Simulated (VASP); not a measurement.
# Ge (Fd-3m) in VASP: single point with PBEsol

Aim: the single point of Ge with PBEsol.

All numbers are computed with VASP 6.6.1; they aren't measurements. Logs are shortened: lines on timing, memory, paths and dates and some standing lists are left out, and cuts for length are marked.

## 1. The cell of the first run

It takes space group Fd-3m (No. 227, cubic). The conventional cell has a = 5.642 Å, b = 5.642 Å, c = 5.642 Å, α = 90.00°, β = 90.00°, γ = 90.00°. Within 3.2 Å of Ge (site symmetry -43m) lie 4 Ge at 2.44 Å.

## 2. Single point, PBEsol

File INCAR:

```
ALGO = Normal
EDIFF = 1E-6
ENCUT = 500
GGA = PS
GGA_COMPAT = False
ISIF = 2
ISMEAR = 0
LASPH = True
LCHARG = False
LREAL = False
LWAVE = False
NBANDS = 21
NELM = 120
PREC = Accurate
SIGMA = 0.01
```

File KPOINTS:

```
k-points
0
Gamma
  12 12 12
```

File POSCAR:

```
Ge
1.0
    0.0000000000      2.8209241041      2.8209241041
    2.8209241041      0.0000000000      2.8209241041
    2.8209241041      2.8209241041      0.0000000000
Ge
2
Direct
    0.0000000000      0.0000000000      0.0000000000
    0.2500000000      0.2500000000      0.2500000000
```

Potentials or basis: VASP PAW PBE potentials, release 64 (Ge_d).

Run with:

```bash
$ cat potpaw_PBE.64/Ge_d/POTCAR > POTCAR
$ mpirun -np 1 vasp_std > vasp.out
```

OUTCAR:

```text
EDIFF = 1E-6
   ENCUT = 500
   GGA = PS
   ISIF = 2
   ISMEAR = 0
   LASPH = True
   LREAL = False
   NELM = 120
   PREC = Accurate

 ion  position               nearest neighbor table
   1  0.000  0.000  0.000-   2 2.44   2 2.44   2 2.44   2 2.44
   2  0.250  0.250  0.250-   1 2.44   1 2.44   1 2.44   1 2.44

  LATTYP: Found a face centered cubic cell.
 ALAT       =     5.6418482082

  Lattice vectors:

 A1 = (   0.0000000000,   2.8209241041,   2.8209241041)
 A2 = (   2.8209241041,   0.0000000000,   2.8209241041)
 A3 = (   2.8209241041,   2.8209241041,   0.0000000000)

Analysis of symmetry for initial positions (statically):
=====================================================================
 Subroutine PRICEL returns:
 Original cell was already a primitive cell.

 Routine SETGRP: Setting up the symmetry group for a
 face centered cubic supercell.

 Subroutine GETGRP returns: Found 48 space group operations
 (whereof 24 operations were pure point group operations)
 out of a pool of 48 trial point group operations.

The static configuration has the point symmetry T_d .
 The point group associated with its full space group is O_h .

Analysis of symmetry for dynamics (positions and initial velocities):
=====================================================================
 Subroutine PRICEL returns:
 Original cell was already a primitive cell.

 Routine SETGRP: Setting up the symmetry group for a
 face centered cubic supercell.

 Subroutine GETGRP returns: Found 48 space group operations
 (whereof 24 operations were pure point group operations)
 out of a pool of 48 trial point group operations.

The dynamic configuration has the point symmetry T_d .
 The point group associated with its full space group is O_h .

 Subroutine INISYM returns: Found 48 space group operations
 (whereof 24 operations are pure point group operations),
 and found     1 'primitive' translations

----------------------------------------------------------------------------------------

                                     Primitive cell

  volume of cell :      44.8956

  direct lattice vectors                    reciprocal lattice vectors
     0.000000000  2.820924104  2.820924104    -0.177246881  0.177246881  0.177246881
     2.820924104  0.000000000  2.820924104     0.177246881 -0.177246881  0.177246881
     2.820924104  2.820924104  0.000000000     0.177246881  0.177246881 -0.177246881

  length of vectors
     3.989389126  3.989389126  3.989389126     0.307000604  0.307000604  0.307000604

  position of ions in fractional coordinates (direct lattice)
     0.000000000  0.000000000  0.000000000
     0.250000000  0.250000000  0.250000000

  ion indices of the primitive-cell ions
   primitive index   ion index
                 1           1
                 2           2

----------------------------------------------------------------------------------------

 KPOINTS: k-points

Automatic generation of k-mesh.
 Grid dimensions read from file:
 generate k-points for:   12   12   12

 Generating k-lattice:

  Cartesian coordinates                     Fractional coordinates (reciprocal lattice)
    -0.014770573  0.014770573  0.014770573     0.083333333  0.000000000  0.000000000
     0.014770573 -0.014770573  0.014770573     0.000000000  0.083333333  0.000000000
     0.014770573  0.014770573 -0.014770573     0.000000000  0.000000000  0.083333333

  Length of vectors
     0.025583384  0.025583384  0.025583384

  Shift w.r.t. Gamma in fractional coordinates (k-lattice)
     0.000000000  0.000000000  0.000000000

 Subroutine IBZKPT returns following result:
 ===========================================

 Found     72 irreducible k-points:

 Following reciprocal coordinates:
            Coordinates               Weight
  0.000000  0.000000  0.000000      1.000000
  0.083333  0.000000  0.000000      8.000000
  0.166667  0.000000  0.000000      8.000000
  0.250000  0.000000  0.000000      8.000000
  0.333333  0.000000  0.000000      8.000000
  0.416667  0.000000  0.000000      8.000000
[... 16 lines left out ...]
  0.500000  0.166667  0.000000     24.000000
 -0.416667  0.166667  0.000000     24.000000
 [... further k-points ...]
   k-points           NKPTS =     72   k-points in BZ     NKDIM =     72   number of bands    NBANDS=     21
   number of dos      NEDOS =    301   number of ions     NIONS =      2
   total plane-waves  NPLWV =  27000
   dimension x,y,z NGX =    30 NGY =   30 NGZ =   30
   dimension x,y,z NGXF=    60 NGYF=   60 NGZF=   60
   ions per type =               2
   NGX,Y,Z   is equivalent  to a cutoff of  12.50, 12.50, 12.50 a.u.
   NGXF,Y,Z  is equivalent  to a cutoff of  25.00, 25.00, 25.00 a.u.
 SYSTEM =  unknown system
   PREC   = accura    normal or accurate (medium, high low for compatibility)
   ISTART =      0    job   : 0-new  1-cont  2-samecut
   ICHARG =      2    charge: 1-file 2-atom 10-const
   ISPIN  =      1    spin polarized calculation?
   LNONCOLLINEAR =      F non collinear calculations
   LSORBIT =      F    spin-orbit coupling
   LASPH  =      T    aspherical Exc in radial PAW
   ENCUT  =  500.0 eV  36.75 Ry    6.06 a.u.   7.27  7.27  7.27*2*pi/ulx,y,z
   NELM   =    120;   NELMIN=  2; NELMDL= -5     # of ELM steps
   EDIFF  = 0.1E-05   stopping-criterion for ELM
   LREAL  =      F    real-space projection
   EDIFFG = 0.1E-04   stopping-criterion for IOM
   NSW    =      0    number of steps for IOM
   IBRION =     -1    ionic relax: 0-MD 1-quasi-New 2-CG
   NFREE  =      0    steps in history (QN), initial steepest desc. (CG)
   ISIF   =      2    stress and relaxation
   ISYM   =      2    0-nonsym 1-usesym 2-fastsym
   POTIM  = 0.5000    time-step for ionic-motion
   TEBEG  =    0.0;   TEEND  =   0.0 temperature during run
   PSTRESS=    0.0 pullay stress
   NELECT =      28.0000    total number of electrons
   NUPDOWN=      -1.0000    fix difference up-down
   EMIN   =  10.00;   EMAX   =-10.00  energy-range for DOS
   EFERMI =   0.00;   METHOD = LEGACY
   ISMEAR =     0;   SIGMA  =   0.01  broadening in eV -4-tet -1-fermi 0-gaus
   EFERMI_NEDOS =   21; number of points for ismear=-14 and -15
   IALGO  =     38    algorithm
   IMIX   =      4    mixing-type and parameters
     AMIX     =   0.40;   BMIX     =  1.00
     AMIX_MAG =   1.60;   BMIX_MAG =  1.00
  volume/ion in A,a.u.               =      22.45       151.49
  Fermi-wavevector in a.u.,A,eV,Ry     =   1.398705  2.643169 26.618105  1.956375
  Thomas-Fermi vector in A             =   2.521837
   LORBIT       =      0    0 simple, 1 ext, 2 COOP (PROOUT), +10 PAW based schemes
   GGA     = PS    functional components
   LHFCALC =     F    Hartree Fock is set to
   AEXX    =    0.0000 exact exchange contribution
   IVDW    =     0    specifies the selected vdW correction
   LEPSILON=     F    determine dielectric tensor
   LRPA    =     F    only Hartree local field effects (RPA)
 non-spin polarized calculation
 Gauss-broadening in eV      SIGMA  =   0.01
  energy-cutoff  :      500.00
  volume of cell :       44.90
 maximum number of plane-waves:      1159
 NGX is ok and might be reduce to    30

 number of electron      28.0000028 magnetization

 Free energy of the ion-electron system (eV)
  ---------------------------------------------------
  ext. energy  EPLUGINS =         0.00000000
  ---------------------------------------------------
  free energy    TOTEN  =        -9.87051057 eV

  energy without entropy =       -9.87051057  energy(sigma->0) =       -9.87051057

 E-fermi :   4.9803     XC(G=0): -10.1691

 val. band max:        4.9440761544   @ k =   0.0000   0.0000   0.0000
 cond. band min:       5.0148835434   @ k =   0.0000   0.0000   0.0000
 fundamental gap:      0.0708073890
 Fermi energy:         4.9802505400

 k-point     1 :       0.0000    0.0000    0.0000
  band No.  band energies     occupation
      1     -19.8307      2.00000
      2     -19.8307      2.00000
      3     -19.8307      2.00000
      4     -19.7934      2.00000
      5     -19.7934      2.00000
      6     -19.5766      2.00000
[... 13 lines left out ...]
     20      14.4482      0.00000
     21      14.4482      0.00000

 k-point     2 :       0.0833    0.0000    0.0000
  band No.  band energies     occupation
      1     -19.8351      2.00000
      2     -19.8351      2.00000
      3     -19.8295      2.00000
      4     -19.7874      2.00000
      5     -19.7874      2.00000
      6     -19.5834      2.00000
[... 13 lines left out ...]
     20      13.8384      0.00000
     21      13.8384      0.00000

 k-point     3 :       0.1667    0.0000    0.0000
  band No.  band energies     occupation
      1     -19.8429      2.00000
      2     -19.8429      2.00000
      3     -19.8263      2.00000
      4     -19.7755      2.00000
      5     -19.7755      2.00000
      6     -19.5939      2.00000
[... 13 lines left out ...]
     20      13.2608      0.00000
     21      13.2608      0.00000

 k-point     4 :       0.2500    0.0000    0.0000
  band No.  band energies     occupation
      1     -19.8494      2.00000
      2     -19.8494      2.00000
      3     -19.8218      2.00000
      4     -19.7640      2.00000
      5     -19.7640      2.00000
      6     -19.6027      2.00000
[... 13 lines left out ...]
     20      13.2408      0.00000
     21      13.2408      0.00000

 k-point     5 :       0.3333    0.0000    0.0000
  band No.  band energies     occupation
      1     -19.8534      2.00000
      2     -19.8534      2.00000
      3     -19.8173      2.00000
      4     -19.7558      2.00000
      5     -19.7558      2.00000
      6     -19.6084      2.00000
[... 13 lines left out ...]
     20      13.8948      0.00000
     21      13.8948      0.00000

 k-point     6 :       0.4167    0.0000    0.0000
  band No.  band energies     occupation
      1     -19.8552      2.00000
      2     -19.8552      2.00000
      3     -19.8139      2.00000
      4     -19.7516      2.00000
      5     -19.7516      2.00000
      6     -19.6110      2.00000
[... 13 lines left out ...]
     20      15.0718      0.00000
     21      15.0718      0.00000

 k-point     7 :       0.5000    0.0000    0.0000
  band No.  band energies     occupation
      1     -19.8558      2.00000
      2     -19.8558      2.00000
      3     -19.8126      2.00000
      4     -19.7504      2.00000
      5     -19.7504      2.00000
      6     -19.6116      2.00000
[... 13 lines left out ...]
     20      16.0702      0.00000
     21      16.1544      0.00000
[... 291 lines left out ...]
      1     -19.8514      2.00000
      2     -19.8456      2.00000
      3     -19.8318      2.00000
      4     -19.7673      2.00000
      5     -19.7400      2.00000
      6     -19.6448      2.00000
[... 13 lines left out ...]
     20      14.1326      0.00000
     21      14.9116      0.00000

 k-point    21 :       0.3333    0.1667    0.0000
  band No.  band energies     occupation
      1     -19.8613      2.00000
      2     -19.8511      2.00000
      3     -19.8199      2.00000
      4     -19.7560      2.00000
      5     -19.7286      2.00000
      6     -19.6550      2.00000
[... 13 lines left out ...]
     20      14.5718      0.00000
     21      15.2287      0.00000

 k-point    22 :       0.4167    0.1667    0.0000
  band No.  band energies     occupation
      1     -19.8688      2.00000
      2     -19.8557      2.00000
      3     -19.8067      2.00000
      4     -19.7455      2.00000
      5     -19.7242      2.00000
      6     -19.6568      2.00000
[... 13 lines left out ...]
     20      15.1665      0.00000
     21      16.1147      0.00000

 k-point    23 :       0.5000    0.1667    0.0000
  band No.  band energies     occupation
      1     -19.8729      2.00000
      2     -19.8593      2.00000
      3     -19.7956      2.00000
      4     -19.7364      2.00000
      5     -19.7279      2.00000
      6     -19.6496      2.00000
[... 13 lines left out ...]
     20      15.9191      0.00000
     21      16.1799      0.00000

 k-point    24 :      -0.4167    0.1667    0.0000
  band No.  band energies     occupation
      1     -19.8731      2.00000
      2     -19.8619      2.00000
      3     -19.7897      2.00000
      4     -19.7374      2.00000
      5     -19.7299      2.00000
      6     -19.6357      2.00000
[... 13 lines left out ...]
     20      14.6071      0.00000
     21      15.1988      0.00000

 [... further k-points ...]

------------------------ aborting loop because EDIFF is reached ----------------------------------------

  FORCE on cell =-STRESS in cart. coord.  units (eV):
  Direction    XX          YY          ZZ          XY          YZ          ZX
  --------------------------------------------------------------------------------------
  -------------------------------------------------------------------------------------
  Total        0.2079819      0.2079819      0.2079819      0.0000000      0.0000000     -0.0000000
  in kB        7.4221872      7.4221872      7.4221872      0.0000000      0.0000000     -0.0000000
  external PRESSURE =       7.4221872 kB  Pullay stress =       0.0000000 kB

 VOLUME and BASIS-vectors are now :
 -----------------------------------------------------------------------------
  energy-cutoff  :      500.00
  volume of cell :       44.90
      direct lattice vectors                 reciprocal lattice vectors
     0.000000000  2.820924104  2.820924104    -0.177246881  0.177246881  0.177246881
     2.820924104  0.000000000  2.820924104     0.177246881 -0.177246881  0.177246881
     2.820924104  2.820924104  0.000000000     0.177246881  0.177246881 -0.177246881

 POSITION                                       TOTAL-FORCE (eV/Angst)
 -----------------------------------------------------------------------------------
      0.00000      0.00000      0.00000        -0.000000     -0.000000     -0.000000
      1.41046      1.41046      1.41046         0.000000      0.000000      0.000000
 -----------------------------------------------------------------------------------
    total drift:                                0.000000      0.000000      0.000000

  FREE ENERGIE OF THE ION-ELECTRON SYSTEM (eV)
  ---------------------------------------------------
  free  energy   TOTEN  =        -9.8705105690 eV

  energy  without entropy=       -9.8705105690  energy(sigma->0) =       -9.87051057
```

It took 52 s on 1 thread of Intel Xeon 8259CL, shared host; peak memory 0.19 GiB.

What came out:

```
Free energy            : -9.8705 eV
Pressure               : 0.7 GPa
Band gap on the k mesh : 0.07 eV
```

Levels at points of the mesh, in eV from the valence-band top:
| k point | band 11 | band 12 | band 13 | band 14 | band 15 | band 16 | band 17 | band 18 |
| --- | --- | --- | --- | --- | --- | --- | --- | --- |
| (0.00, 0.00, 0.00) | -12.86 | 0.00 | 0.00 | 0.00 | 0.07 | 2.54 | 2.54 | 2.54 |
| (0.50, 0.00, 0.00) | -10.74 | -7.67 | -1.42 | -1.42 | 0.15 | 3.72 | 3.72 | 6.97 |
| (0.50, 0.50, 0.00) | -8.93 | -8.93 | -3.12 | -3.12 | 0.65 | 0.65 | 9.56 | 9.56 |

Caveat: the PAW data sets were made with another functional, which shifts forces and pressure a little. A k mesh can miss the band edges.
